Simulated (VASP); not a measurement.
Wanted: the native input for a VASP 6.6.1 run.

```
Task                   : single point
Functional             : PBE
Potentials or basis    : VASP PAW PBE potentials, release 64 (Si)
Cutoff                 : 500 eV
k mesh                 : 12 × 12 × 12
Occupations            : gaussian, width 0.02 eV
Spin                   : no spin polarisation
Dipole correction      : no
Further INCAR settings : ALGO = Normal; EDIFF = 1e-06; NBANDS = 11
```

The structure of Si lies in POSCAR:

```
Si
1.0
    0.0000000000      2.8148196811      2.8148196811
    2.8148196811      0.0000000000      2.8148196811
    2.8148196811      2.8148196811      0.0000000000
Si
2
Direct
    0.7500000000      0.7500000000      0.7500000000
    0.5000000000      0.5000000000      0.5000000000
```

One way to write it, as run:

INCAR

```
PREC = Accurate ; ENCUT = 500
EDIFF = 1E-6 ; ISMEAR = 0
SIGMA = 0.02 ; LREAL = F
LASPH = T ; NELM = 120
ALGO = Normal ; ISIF = 2
LWAVE = F ; LCHARG = F
GGA = PE ; NBANDS = 11
GGA_COMPAT = F
```

KPOINTS

```
regular mesh
0
Gamma
  12 12 12
```

Potentials or basis: VASP PAW PBE potentials, release 64 (Si).

The run is started by

```sh
$ cat potpaw_PBE.64/Si/POTCAR > POTCAR
$ mpirun -np 1 vasp_std > vasp.out
```

It gave:

```
Pressure               : -6.4 GPa
Band gap on the k mesh : 0.75 eV (least direct gap 2.18 eV)
```

Caveat: the cell stands under tension.

Run time: 27 s on 1 thread of Intel(R) Xeon(R) Processor (Emerald Rapids), on a shared host, peak memory 0.17 GiB.
